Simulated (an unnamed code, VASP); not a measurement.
# One calculation of Mo18S35, two programs

```
Mo S
1.0
     9.36699    0.00000    0.00000
    -4.68349    8.11205    0.00000
     0.00000    0.00000   12.08270
Mo S
18 35
Direct
  0.22438 0.11535 0.24957
  0.11142 0.22241 0.75119
  0.22790 0.44724 0.25240
  0.11143 0.55555 0.75119
  0.22439 0.77560 0.24956
  0.11113 0.88883 0.75138
  0.55583 0.11120 0.24747
  0.44441 0.22241 0.75119
  0.55276 0.44723 0.25242
  0.44446 0.55550 0.75029
  0.55276 0.77209 0.25241
  0.44441 0.88854 0.75119
  0.88879 0.11119 0.24747
  0.77779 0.22215 0.75149
  0.88879 0.44415 0.24746
  0.77755 0.55554 0.75119
  0.88463 0.77559 0.24957
  0.77756 0.88853 0.75119
  0.22219 0.11096 0.62191
  0.11029 0.22417 0.37896
  0.22233 0.11124 0.88033
  0.11718 0.22779 0.12008
  0.22186 0.44419 0.62162
  0.11029 0.55269 0.37896
  0.22380 0.44516 0.88057
  0.11718 0.55595 0.12007
  0.22220 0.77777 0.62192
  0.11113 0.88885 0.37726
  0.22233 0.77763 0.88033
  0.11113 0.88885 0.12214
  0.55560 0.11107 0.62215
  0.44729 0.22416 0.37897
  0.55510 0.11082 0.88031
  0.44404 0.22780 0.12009
  0.55577 0.44420 0.62162
  0.55479 0.44516 0.88057
  0.44447 0.55551 0.38160
  0.55576 0.77810 0.62162
  0.44730 0.88970 0.37896
  0.55479 0.77616 0.88057
  0.44403 0.88280 0.12008
  0.88888 0.11106 0.62215
  0.77780 0.22218 0.37638
  0.88914 0.11081 0.88031
  0.77780 0.22218 0.11732
  0.88889 0.44434 0.62215
  0.77583 0.55268 0.37897
  0.88914 0.44485 0.88030
  0.77219 0.55595 0.12008
  0.88899 0.77776 0.62191
  0.77582 0.88969 0.37896
  0.88872 0.77762 0.88033
  0.77219 0.88279 0.12007
```

Alike in both runs: functional PBE; k mesh 1 × 1 × 1; occupations fermi-dirac, width 0.01 eV; no spin polarisation.

The unnamed code relaxed the structure, and its values are those at the end. VASP's run is a single point on that final structure, the one shown.

```csv
,VASP,unnamed code
version,VASP 6.6.1,unnamed code
potentials or method,"VASP PAW PBE potentials, release 64 (Mo_sv, S)",plane-wave PAW DFT
plane-wave cutoff (eV),400,420
valence electrons in the cell,462,462
```

VASP gave:

| Item | Value |
| --- | --- |
| rms of the force components (eV/Å) | 0.006 |

Question: Estimate the unnamed code's values.

Answer: rms of the force components (eV/Å): 0.001.

The functional is the same, so the differences come from potentials, cutoffs and numerics.

Time and hardware:

|  | unnamed code | VASP |
| --- | --- | --- |
| wall time | 6.2 s | not given |
| run on | 2 threads | 1 core |
| processor | AMD EPYC 7R13 (Zen 3) | Intel Xeon 8259CL |
| GPUs | 1 NVIDIA H100 GPU | none |
| launch command | not recorded | `mpirun -np 1 vasp_gam > vasp.out` |

Each run was timed once on a host shared with other jobs, which can slow it. The unnamed code's time covers its whole relaxation, of 6 steps. The unnamed code was a development build. These times show the scale of the cost.
